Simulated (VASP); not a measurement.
# SnC4 (Im-3m) in VASP: further runs

The runs below take SnC4 through single point, relaxation of cell and atoms, with PBE.

Everything below comes from runs of VASP 6.6.1. Logs are shortened: lines on timing, memory, paths and dates and some standing lists are left out, and cuts for length are marked.

**1. The cell of the first run**

It takes space group Im-3m (No. 229, cubic). Conventional cell: a = 5.090 Å, b = 5.090 Å, c = 5.090 Å, α = 90.00°, β = 90.00°, γ = 90.00°. Sn (site symmetry m-3m) has 8 C at 2.20 Å within 2.9 Å. C (site symmetry -3m) has 2 Sn at 2.20 Å and 6 C at 2.54 Å within 2.9 Å.

The cell was generated, and may not be a known phase.

**2. Single point, PBE**

The input, INCAR:

```
PREC = Accurate
ENCUT = 600
EDIFF = 1E-6
ISMEAR = 0
SIGMA = 0.2
LREAL = F
LASPH = T
NELM = 120
ALGO = Normal
ISIF = 2
LWAVE = F
LCHARG = F
GGA = PE
NBANDS = 41
GGA_COMPAT = F
```

The input, KPOINTS:

```
Automatic mesh
0
Gamma
  3 3 3
```

The input, POSCAR:

```
SnC4
1.0
    5.0896296158      0.0000000000      0.0000000000
    0.0000000000      5.0896296158      0.0000000000
    0.0000000000      0.0000000000      5.0896296158
Sn C
2 8
Direct
    0.0000000000      0.0000000000      0.0000000000
    0.5000000000      0.5000000000      0.5000000000
    0.7500092454      0.7500092454      0.7500092454
    0.2499907546      0.2499907546      0.7500092454
    0.2499907546      0.7500092454      0.2499907546
    0.7500092454      0.2499907546      0.2499907546
    0.7500092454      0.7500092454      0.2499907546
    0.2499907546      0.2499907546      0.2499907546
    0.7500092454      0.2499907546      0.7500092454
    0.2499907546      0.7500092454      0.7500092454
```

Potentials or basis: VASP PAW PBE potentials, release 64 (Sn_d, C).

Run with:

```console
$ cat potpaw_PBE.64/Sn_d/POTCAR potpaw_PBE.64/C/POTCAR > POTCAR
$ mpirun -np 1 vasp_std > vasp.out
```

OUTCAR:

```text
PREC = Accurate
   ENCUT = 600
   EDIFF = 1E-6
   ISMEAR = 0
   LREAL = F
   LASPH = T
   NELM = 120
   ISIF = 2
   GGA = PE

 ion  position               nearest neighbor table
   1  0.000  0.000  0.000-   3 2.20   4 2.20   5 2.20   6 2.20   7 2.20   8 2.20   9 2.20  10 2.20

   2  0.500  0.500  0.500-   3 2.20   4 2.20   5 2.20   6 2.20   7 2.20   8 2.20   9 2.20  10 2.20

   3  0.750  0.750  0.750-   1 2.20   2 2.20
   4  0.250  0.250  0.750-   1 2.20   2 2.20
   5  0.250  0.750  0.250-   1 2.20   2 2.20
   6  0.750  0.250  0.250-   1 2.20   2 2.20
   7  0.750  0.750  0.250-   1 2.20   2 2.20
   8  0.250  0.250  0.250-   1 2.20   2 2.20
   9  0.750  0.250  0.750-   1 2.20   2 2.20
  10  0.250  0.750  0.750-   1 2.20   2 2.20

  LATTYP: Found a simple cubic cell.
 ALAT       =     5.0896296158

  Lattice vectors:

 A1 = (   5.0896296158,   0.0000000000,   0.0000000000)
 A2 = (   0.0000000000,   5.0896296158,   0.0000000000)
 A3 = (   0.0000000000,   0.0000000000,   5.0896296158)

Analysis of symmetry for initial positions (statically):
=====================================================================
 Subroutine PRICEL returns:
 Original cell was already a primitive cell.

 Routine SETGRP: Setting up the symmetry group for a
 simple cubic supercell.

 Subroutine GETGRP returns: Found 48 space group operations
 (whereof 48 operations were pure point group operations)
 out of a pool of 48 trial point group operations.

The static configuration has the point symmetry O_h .

Analysis of symmetry for dynamics (positions and initial velocities):
=====================================================================
 Subroutine PRICEL returns:
 Original cell was already a primitive cell.

 Routine SETGRP: Setting up the symmetry group for a
 simple cubic supercell.

 Subroutine GETGRP returns: Found 48 space group operations
 (whereof 48 operations were pure point group operations)
 out of a pool of 48 trial point group operations.

The dynamic configuration has the point symmetry O_h .

 Subroutine INISYM returns: Found 48 space group operations
 (whereof 48 operations are pure point group operations),
 and found     1 'primitive' translations

----------------------------------------------------------------------------------------

                                     Primitive cell

  volume of cell :     131.8434

  direct lattice vectors                    reciprocal lattice vectors
     5.089629616  0.000000000  0.000000000     0.196477951  0.000000000  0.000000000
     0.000000000  5.089629616  0.000000000     0.000000000  0.196477951  0.000000000
     0.000000000  0.000000000  5.089629616     0.000000000  0.000000000  0.196477951

  length of vectors
     5.089629616  5.089629616  5.089629616     0.196477951  0.196477951  0.196477951

  position of ions in fractional coordinates (direct lattice)
     0.000000000  0.000000000  0.000000000
     0.500000000  0.500000000  0.500000000
     0.750009245  0.750009245  0.750009245
     0.249990755  0.249990755  0.750009245
     0.249990755  0.750009245  0.249990755
     0.750009245  0.249990755  0.249990755
     0.750009245  0.750009245  0.249990755
     0.249990755  0.249990755  0.249990755
     0.750009245  0.249990755  0.750009245
     0.249990755  0.750009245  0.750009245

  ion indices of the primitive-cell ions
   primitive index   ion index
                 1           1
                 2           2
                 3           3
                 4           4
                 5           5
                 6           6
                 7           7
                 8           8
                 9           9
                10          10

----------------------------------------------------------------------------------------

 KPOINTS: Automatic mesh

Automatic generation of k-mesh.
 Grid dimensions read from file:
 generate k-points for:    3    3    3

 Generating k-lattice:

  Cartesian coordinates                     Fractional coordinates (reciprocal lattice)
     0.065492650  0.000000000  0.000000000     0.333333333  0.000000000  0.000000000
     0.000000000  0.065492650  0.000000000     0.000000000  0.333333333  0.000000000
     0.000000000  0.000000000  0.065492650     0.000000000  0.000000000  0.333333333

  Length of vectors
     0.065492650  0.065492650  0.065492650

  Shift w.r.t. Gamma in fractional coordinates (k-lattice)
     0.000000000  0.000000000  0.000000000

 Subroutine IBZKPT returns following result:
 ===========================================

 Found      4 irreducible k-points:

 Following reciprocal coordinates:
            Coordinates               Weight
  0.000000  0.000000  0.000000      1.000000
  0.333333  0.000000  0.000000      6.000000
  0.333333  0.333333  0.000000     12.000000
  0.333333  0.333333  0.333333      8.000000
   k-points           NKPTS =      4   k-points in BZ     NKDIM =      4   number of bands    NBANDS=     41
   number of dos      NEDOS =    301   number of ions     NIONS =     10
   total plane-waves  NPLWV =  74088
   dimension x,y,z NGX =    42 NGY =   42 NGZ =   42
   dimension x,y,z NGXF=    84 NGYF=   84 NGZF=   84
   ions per type =               2   8
   NGX,Y,Z   is equivalent  to a cutoff of  13.72, 13.72, 13.72 a.u.
   NGXF,Y,Z  is equivalent  to a cutoff of  27.44, 27.44, 27.44 a.u.
 SYSTEM =  unknown system
   PREC   = accura    normal or accurate (medium, high low for compatibility)
   ISTART =      0    job   : 0-new  1-cont  2-samecut
   ICHARG =      2    charge: 1-file 2-atom 10-const
   ISPIN  =      1    spin polarized calculation?
   LNONCOLLINEAR =      F non collinear calculations
   LSORBIT =      F    spin-orbit coupling
   LASPH  =      T    aspherical Exc in radial PAW
   ENCUT  =  600.0 eV  44.10 Ry    6.64 a.u.  10.17 10.17 10.17*2*pi/ulx,y,z
   NELM   =    120;   NELMIN=  2; NELMDL= -5     # of ELM steps
   EDIFF  = 0.1E-05   stopping-criterion for ELM
   LREAL  =      F    real-space projection
   EDIFFG = 0.1E-04   stopping-criterion for IOM
   NSW    =      0    number of steps for IOM
   IBRION =     -1    ionic relax: 0-MD 1-quasi-New 2-CG
   NFREE  =      0    steps in history (QN), initial steepest desc. (CG)
   ISIF   =      2    stress and relaxation
   ISYM   =      2    0-nonsym 1-usesym 2-fastsym
   POTIM  = 0.5000    time-step for ionic-motion
   TEBEG  =    0.0;   TEEND  =   0.0 temperature during run
   PSTRESS=    0.0 pullay stress
   NELECT =      60.0000    total number of electrons
   NUPDOWN=      -1.0000    fix difference up-down
   EMIN   =  10.00;   EMAX   =-10.00  energy-range for DOS
   EFERMI =   0.00;   METHOD = LEGACY
   ISMEAR =     0;   SIGMA  =   0.20  broadening in eV -4-tet -1-fermi 0-gaus
   EFERMI_NEDOS =   21; number of points for ismear=-14 and -15
   IALGO  =     38    algorithm
   IMIX   =      4    mixing-type and parameters
     AMIX     =   0.40;   BMIX     =  1.00
     AMIX_MAG =   1.60;   BMIX_MAG =  1.00
  volume/ion in A,a.u.               =      13.18        88.97
  Fermi-wavevector in a.u.,A,eV,Ry     =   1.259232  2.379603 21.574284  1.585665
  Thomas-Fermi vector in A             =   2.392802
   LORBIT       =      0    0 simple, 1 ext, 2 COOP (PROOUT), +10 PAW based schemes
   GGA     = PE    functional components
   LHFCALC =     F    Hartree Fock is set to
   AEXX    =    0.0000 exact exchange contribution
   IVDW    =     0    specifies the selected vdW correction
   LEPSILON=     F    determine dielectric tensor
   LRPA    =     F    only Hartree local field effects (RPA)
 non-spin polarized calculation
 Gauss-broadening in eV      SIGMA  =   0.20
  energy-cutoff  :      600.00
  volume of cell :      131.84
 maximum number of plane-waves:      4426
 NGX is ok and might be reduce to    42

 number of electron      60.0000004 magnetization

 Free energy of the ion-electron system (eV)
  ---------------------------------------------------
  ext. energy  EPLUGINS =         0.00000000
  ---------------------------------------------------
  free energy    TOTEN  =       -44.06181196 eV

  energy without entropy =      -44.01012912  energy(sigma->0) =      -44.03597054

 E-fermi :   5.0420     XC(G=0): -10.5323

 val. band max:        5.0189537236   @ k =   0.3333   0.0000   0.0000
 cond. band min:       5.0684891270   @ k =   0.3333   0.0000   0.0000
 fundamental gap:      0.0495354034
 Fermi energy:         5.0419557859

 k-point     1 :       0.0000    0.0000    0.0000
  band No.  band energies     occupation
      1     -16.3957      2.00000
      2     -16.3957      2.00000
      3     -16.3957      2.00000
      4     -16.3619      2.00000
      5     -16.3619      2.00000
      6     -16.3619      2.00000
[... 33 lines left out ...]
     40       8.6855      0.00000
     41       8.9594      0.00000

 k-point     2 :       0.3333    0.0000    0.0000
  band No.  band energies     occupation
      1     -16.3888      2.00000
      2     -16.3888      2.00000
      3     -16.3870      2.00000
      4     -16.3719      2.00000
      5     -16.3719      2.00000
      6     -16.3701      2.00000
[... 33 lines left out ...]
     40       8.1495      0.00000
     41       8.8758      0.00000

 k-point     3 :       0.3333    0.3333    0.0000
  band No.  band energies     occupation
      1     -16.4017      2.00000
      2     -16.3934      2.00000
      3     -16.3866      2.00000
      4     -16.3782      2.00000
      5     -16.3668      2.00000
      6     -16.3582      2.00000
[... 33 lines left out ...]
     40       8.2473      0.00000
     41       8.4191      0.00000

 k-point     4 :       0.3333    0.3333    0.3333
  band No.  band energies     occupation
      1     -16.3972      2.00000
      2     -16.3927      2.00000
      3     -16.3927      2.00000
      4     -16.3710      2.00000
      5     -16.3710      2.00000
      6     -16.3665      2.00000
[... 33 lines left out ...]
     40       6.8812      0.00000
     41       7.4562      0.00000

------------------------ aborting loop because EDIFF is reached ----------------------------------------

  FORCE on cell =-STRESS in cart. coord.  units (eV):
  Direction    XX          YY          ZZ          XY          YZ          ZX
  --------------------------------------------------------------------------------------
  -------------------------------------------------------------------------------------
  Total        0.3260771      0.3260771      0.3260771     -0.0000000     -0.0000000      0.0000000
  in kB        3.9625277      3.9625277      3.9625277     -0.0000000     -0.0000000      0.0000000
  external PRESSURE =       3.9625277 kB  Pullay stress =       0.0000000 kB

 VOLUME and BASIS-vectors are now :
 -----------------------------------------------------------------------------
  energy-cutoff  :      600.00
  volume of cell :      131.84
      direct lattice vectors                 reciprocal lattice vectors
     5.089629616  0.000000000  0.000000000     0.196477951  0.000000000  0.000000000
     0.000000000  5.089629616  0.000000000     0.000000000  0.196477951  0.000000000
     0.000000000  0.000000000  5.089629616     0.000000000  0.000000000  0.196477951

 POSITION                                       TOTAL-FORCE (eV/Angst)
 -----------------------------------------------------------------------------------
      0.00000      0.00000      0.00000        -0.000000      0.000000      0.000000
      2.54481      2.54481      2.54481        -0.000000      0.000000      0.000000
      3.81727      3.81727      3.81727        -0.000478     -0.000478     -0.000478
      1.27236      1.27236      3.81727         0.000478      0.000478     -0.000478
      1.27236      3.81727      1.27236         0.000478     -0.000478      0.000478
      3.81727      1.27236      1.27236        -0.000478      0.000478      0.000478
      3.81727      3.81727      1.27236        -0.000478     -0.000478      0.000478
      1.27236      1.27236      1.27236         0.000478      0.000478      0.000478
      3.81727      1.27236      3.81727        -0.000478      0.000478     -0.000478
      1.27236      3.81727      3.81727         0.000478     -0.000478     -0.000478
 -----------------------------------------------------------------------------------
    total drift:                                0.000000      0.000000     -0.000000

  FREE ENERGIE OF THE ION-ELECTRON SYSTEM (eV)
  ---------------------------------------------------
  free  energy   TOTEN  =       -44.0618119595 eV

  energy  without entropy=      -44.0101291196  energy(sigma->0) =      -44.03597054
```

It took 39 s on 1 thread of Intel Xeon (Emerald Rapids), shared host; peak memory 0.25 GiB.

What came out:

* Free energy: -44.0618 eV
* Pressure: 0.4 GPa
* Band gap on the k mesh: 0.05 eV

Caveat: spin-orbit coupling is left out, which moves the levels of the heavy elements; an odd mesh through Γ misses points on the zone boundary, where band edges can lie.

[end of part 1 of 2]

The gap in the log of VASP goes by the Fermi energy; the results here count the filled bands.